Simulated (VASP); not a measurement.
# Si (a cell with a defect) in VASP: a series of runs, part 2 of 2

VASP 6.6.1.

## Step 3: Single point, LDA

Contents of INCAR:

```
PREC = Accurate ; ENCUT = 400
EDIFF = 1E-6 ; ISMEAR = -1
SIGMA = 0.05 ; LREAL = F
LASPH = T ; NELM = 120
ALGO = Normal ; ISIF = 2
LWAVE = F ; LCHARG = T
GGA = CA ; LELF = T
LVHAR = T ; NBANDS = 48
GGA_COMPAT = F
```

Contents of KPOINTS:

```
regular mesh
0
Gamma
  2 2 2
```

Contents of POSCAR:

```
Si
1.0
    0.0000000000      5.4300000000      5.4300000000
    5.4300000000      0.0000000000      5.4300000000
    5.4300000000      5.4300000000      0.0000000000
Si
17
Direct
    0.0151749540      0.0218232044     -0.0886556169
    0.1087200737      0.0385359116      0.1409668508
   -0.0158839779     -0.0279834254      0.5375046041
    0.2038950276      0.1058471455      0.5420165746
   -0.0725322284      0.4078360958      0.2155340700
    0.1908195212      0.6489963168      0.0405801105
    0.0689410681      0.4973204420      0.4030110497
    0.1242817680      0.6212799263      0.7798802947
    0.4700276243      0.0207826888      0.0091620626
    0.6339594843      0.1848434622      0.0689871087
    0.5642541436     -0.0075506446      0.4234254144
    0.6244935543      0.0963351750      0.6263167587
    0.5875138122      0.5317863720     -0.0717495396
    0.5930939227      0.6207734807      0.1923204420
    0.4667679558      0.4675414365      0.5637661142
    0.6948895028      0.6069705341      0.5560313076
   -0.0019889503      0.4073848987      0.8180294659
```

Potentials or basis: VASP PAW LDA potentials, release 64 (Si).

Started as:

```sh
> cat potpaw_LDA.64/Si/POTCAR > POTCAR
> mpirun -np 1 vasp_std > vasp.out
```

OUTCAR:

```text
PREC = Accurate
   ENCUT = 400
   EDIFF = 1E-6
   ISMEAR = -1
   LREAL = F
   LASPH = T
   NELM = 120
   ISIF = 2
   GGA = CA

 ion  position               nearest neighbor table
   1  0.015  0.022  0.911-   2 2.29   4 2.36   6 2.37  10 2.43  17 2.62
   2  0.109  0.039  0.141-   1 2.29   9 2.39   3 2.54   5 2.68  17 2.75   6 3.14
   3  0.984  0.972  0.538-  12 2.27   4 2.39   8 2.44   2 2.54   5 2.97
   4  0.204  0.106  0.542-  11 2.26   1 2.36   3 2.39   7 2.46
   5  0.927  0.408  0.216-  14 2.29   7 2.65   2 2.68   6 2.80  17 2.82   8 2.85   3 2.97  16 2.99

   6  0.191  0.649  0.041-   7 2.29   1 2.37   8 2.42  13 2.50   5 2.80   2 3.14
   7  0.069  0.497  0.403-   6 2.29  16 2.35   4 2.46   5 2.65  17 2.71
   8  0.124  0.621  0.780-  17 2.13  15 2.36   6 2.42   3 2.44   5 2.85
   9  0.470  0.021  0.009-   2 2.39  12 2.43  10 2.48  14 2.53
  10  0.634  0.185  0.069-  13 2.22  11 2.28   1 2.43   9 2.48
  11  0.564  0.992  0.423-   4 2.26  10 2.28  12 2.37  16 2.42
  12  0.624  0.096  0.626-   3 2.27  15 2.36  11 2.37   9 2.43
  13  0.588  0.532  0.928-  10 2.22  16 2.38  14 2.47   6 2.50  17 2.59
  14  0.593  0.621  0.192-   5 2.29  15 2.34  13 2.47   9 2.53
  15  0.467  0.468  0.564-  14 2.34   8 2.36  12 2.36  16 2.43
  16  0.695  0.607  0.556-   7 2.35  13 2.38  11 2.42  15 2.43   5 2.99  17 3.14
  17  0.998  0.407  0.818-   8 2.13  13 2.59   1 2.62   7 2.71   2 2.75   5 2.82  16 3.14

  LATTYP: Found a face centered cubic cell.
 ALAT       =    10.8600000000

  Lattice vectors:

 A1 = (   0.0000000000,   5.4300000000,   5.4300000000)
 A2 = (   5.4300000000,   0.0000000000,   5.4300000000)
 A3 = (   5.4300000000,   5.4300000000,   0.0000000000)

Analysis of symmetry for initial positions (statically):
=====================================================================
 Subroutine PRICEL returns:
 Original cell was already a primitive cell.

[... 156 lines left out ...]
  Fermi-wavevector in a.u.,A,eV,Ry     =   0.976715  1.845724 12.979587  0.953973
  Thomas-Fermi vector in A             =   2.107356
   LORBIT       =      0    0 simple, 1 ext, 2 COOP (PROOUT), +10 PAW based schemes
   GGA     = CA    functional components
   LHFCALC =     F    Hartree Fock is set to
   AEXX    =    0.0000 exact exchange contribution
   IVDW    =     0    specifies the selected vdW correction
   LEPSILON=     F    determine dielectric tensor
   LRPA    =     F    only Hartree local field effects (RPA)
 non-spin polarized calculation
  energy-cutoff  :      400.00
  volume of cell :      320.21
 maximum number of plane-waves:      5817
   NGX = 25   NGY = 25   NGZ = 25

 number of electron      68.0000000 magnetization

 Free energy of the ion-electron system (eV)
  ---------------------------------------------------
  ext. energy  EPLUGINS =         0.00000000
  ---------------------------------------------------
  free energy    TOTEN  =       -95.22603250 eV

  energy without entropy =      -95.19218412  energy(sigma->0) =      -95.20910831

 E-fermi :   6.5997     XC(G=0):  -9.9328

 val. band max:        6.4091504900   @ k =   0.0000   0.0000   0.5000
 cond. band min:       6.6282787391   @ k =   0.0000   0.0000   0.0000
 fundamental gap:      0.2191282490
 Fermi energy:         6.5996822924

 k-point     1 :       0.0000    0.0000    0.0000
  band No.  band energies     occupation
      1      -6.0133      2.00000
      2      -3.5905      2.00000
      3      -3.5389      2.00000
      4      -3.3771      2.00000
      5      -3.1613      2.00000
      6      -2.6072      2.00000
[... 381 lines left out ...]
     45      10.0065      0.00000
     46      10.1474      0.00000
 [bands above 46 left out]

------------------------ aborting loop because EDIFF is reached ----------------------------------------

  FORCE on cell =-STRESS in cart. coord.  units (eV):
  Direction    XX          YY          ZZ          XY          YZ          ZX
  --------------------------------------------------------------------------------------
  -------------------------------------------------------------------------------------
  Total       -2.8508793     -3.9299470     -2.3269660     -0.0741755      2.2382540      0.5117379
  in kB      -14.2646110    -19.6638157    -11.6431673     -0.3711432     11.1992892      2.5605231
  external PRESSURE =     -15.1905314 kB  Pullay stress =       0.0000000 kB

 VOLUME and BASIS-vectors are now :
 -----------------------------------------------------------------------------
  energy-cutoff  :      400.00
  volume of cell :      320.21
      direct lattice vectors                 reciprocal lattice vectors
     0.000000000  5.430000000  5.430000000    -0.092081031  0.092081031  0.092081031
     5.430000000  0.000000000  5.430000000     0.092081031 -0.092081031  0.092081031
     5.430000000  5.430000000  0.000000000     0.092081031  0.092081031 -0.092081031

 POSITION                                       TOTAL-FORCE (eV/Angst)
 -----------------------------------------------------------------------------------
      5.06710      5.03100      0.20090        -0.003354     -0.377633     -0.318616
      0.97470      1.35580      0.79960         1.601944      1.048329      0.943195
      8.19670      8.26240     10.62180        -1.194440      0.480708      1.069524
      3.51790      4.05030      1.68190         0.907907     -1.282828     -0.737011
      3.38490      6.20650      7.25070        -0.670001      0.396282      0.591453
      3.74440      1.25650      4.56020        -0.537015     -0.630213      0.399718
[... 9 lines left out ...]
      6.31510      6.79250      7.06910         0.212921     -0.600256     -0.044484
      6.65400      9.86110      7.63130        -0.774127     -0.494725     -2.286731
 -----------------------------------------------------------------------------------
    total drift:                                0.000135     -0.000022      0.000088

  FREE ENERGIE OF THE ION-ELECTRON SYSTEM (eV)
  ---------------------------------------------------
  free  energy   TOTEN  =       -95.2260324963 eV

  energy  without entropy=      -95.1921841209  energy(sigma->0) =      -95.20910831
```

OSZICAR:

```text
N       E                     dE             d eps       ncg     rms          rms(c)
DAV:   1     0.126876656115E+03    0.12688E+03   -0.22151E+04   768   0.948E+02
DAV:   2    -0.838688290316E+02   -0.21075E+03   -0.20019E+03   936   0.156E+02
DAV:   3    -0.968359066934E+02   -0.12967E+02   -0.12689E+02   992   0.348E+01
DAV:   4    -0.971068235611E+02   -0.27092E+00   -0.26987E+00   960   0.630E+00
DAV:   5    -0.971133347657E+02   -0.65112E-02   -0.65074E-02   968   0.914E-01    0.138E+01
DAV:   6    -0.957129862320E+02    0.14003E+01   -0.11890E+00   920   0.334E+00    0.809E+00
DAV:   7    -0.952335194134E+02    0.47947E+00   -0.14967E+00   944   0.351E+00    0.113E+00
DAV:   8    -0.952278842844E+02    0.56351E-02   -0.12944E-01   896   0.133E+00    0.698E-01
DAV:   9    -0.952262822086E+02    0.16021E-02   -0.96022E-03   960   0.327E-01    0.293E-01
DAV:  10    -0.952260347622E+02    0.24745E-03   -0.12401E-03   912   0.114E-01    0.108E-01
DAV:  11    -0.952260341008E+02    0.66144E-06   -0.15315E-04   928   0.447E-02    0.362E-02
DAV:  12    -0.952260319947E+02    0.21061E-05   -0.16660E-05   896   0.147E-02    0.187E-02
DAV:  13    -0.952260324963E+02   -0.50165E-06   -0.23958E-06   640   0.525E-03
   1 F= -.95226032E+02 E0= -.95209108E+02  d E =-.338484E-01
```

stdout:

```text
POSCAR found type information on POSCAR Si
 POSCAR found :  1 types and      17 ions
 scaLAPACK will be used
 -----------------------------------------------------------------------------
|                                                                             |
|                                                                             |
|     You have a (more or less) 'large supercell' and for larger cells it     |
|     might be more efficient to use real-space projection operators.         |
|     Therefore, try LREAL= Auto in the INCAR file.                           |
|     Mind: For very accurate calculation, you might also keep the            |
|     reciprocal projection scheme (i.e. LREAL=.FALSE.).                      |
|                                                                             |
 -----------------------------------------------------------------------------

 LDA part: xc-table for (Slater(with rela. corr.)+CA(PZ))
 , standard interpolation
 POSCAR, INCAR and KPOINTS ok, starting setup
 FFT: planning ... GRIDC
 FFT: planning ... GRID_SOFT
 FFT: planning ... GRID
 WAVECAR not read
 entering main loop
```

It took 84 s on 1 thread of Intel Xeon 8481C, shared host; peak memory 0.28 GiB.

What came out:

* Free energy: -95.2260 eV
* Pressure: -1.5 GPa
* Largest force: 2.464 eV/Å
* Band gap on the k mesh: zero (filled and empty bands overlap)

Forces on the atoms (eV/Å):
```
Si  -0.003 -0.378 -0.319
Si   1.602  1.048  0.943
Si  -1.194  0.481  1.070
Si   0.908 -1.283 -0.737
Si  -0.670  0.396  0.591
Si  -0.537 -0.630  0.400
Si  -0.153  0.763 -1.228
Si   1.060  0.638  1.961
Si  -0.595  0.525 -0.253
Si  -1.955 -0.058 -1.065
Si  -0.086  1.249 -0.308
Si   1.044 -0.174 -0.581
Si   0.950 -0.076  0.697
Si   0.404 -1.332  0.572
Si  -0.215 -0.076  0.589
Si   0.213 -0.600 -0.044
Si  -0.774 -0.495 -2.287
```

Levels at points of the mesh, in eV from the Fermi level:
| k point | band 30 | band 31 | band 32 | band 33 | band 34 | band 35 | band 36 | band 37 | band 38 | band 39 |
| --- | --- | --- | --- | --- | --- | --- | --- | --- | --- | --- |
| (0.00, 0.00, 0.00) | -1.16 | -0.95 | -0.86 | -0.70 | -0.40 | 0.03 | 0.08 | 0.44 | 0.49 | 0.62 |
| (0.50, 0.00, 0.00) | -1.24 | -1.16 | -1.09 | -0.96 | -0.38 | 0.33 | 0.67 | 0.89 | 1.07 | 1.19 |
| (0.00, 0.50, 0.00) | -1.57 | -1.32 | -0.92 | -0.73 | -0.22 | 0.07 | 0.39 | 0.65 | 0.80 | 1.17 |
| (0.00, 0.00, 0.50) | -1.34 | -1.16 | -0.82 | -0.69 | -0.19 | 0.31 | 0.67 | 0.91 | 1.17 | 1.30 |
| (0.50, 0.50, 0.50) | -1.54 | -1.15 | -0.97 | -0.69 | -0.26 | 0.23 | 0.32 | 0.83 | 0.99 | 1.18 |
| (0.50, 0.50, 0.00) | -1.66 | -1.47 | -1.13 | -0.77 | -0.22 | 0.52 | 0.76 | 1.09 | 1.30 | 1.55 |
| (0.00, 0.50, 0.50) | -1.48 | -1.44 | -1.13 | -0.38 | 0.03 | 0.70 | 0.93 | 1.11 | 1.32 | 1.43 |
| (0.50, 0.00, 0.50) | -1.57 | -1.43 | -1.20 | -0.57 | -0.19 | 0.69 | 1.01 | 1.33 | 1.36 | 1.68 |

Caveat: the k points lie up to 0.50 Å⁻¹ apart; the atoms stand as in a frame of molecular dynamics.

The gap in the log of VASP goes by the Fermi energy; the results here count the filled bands.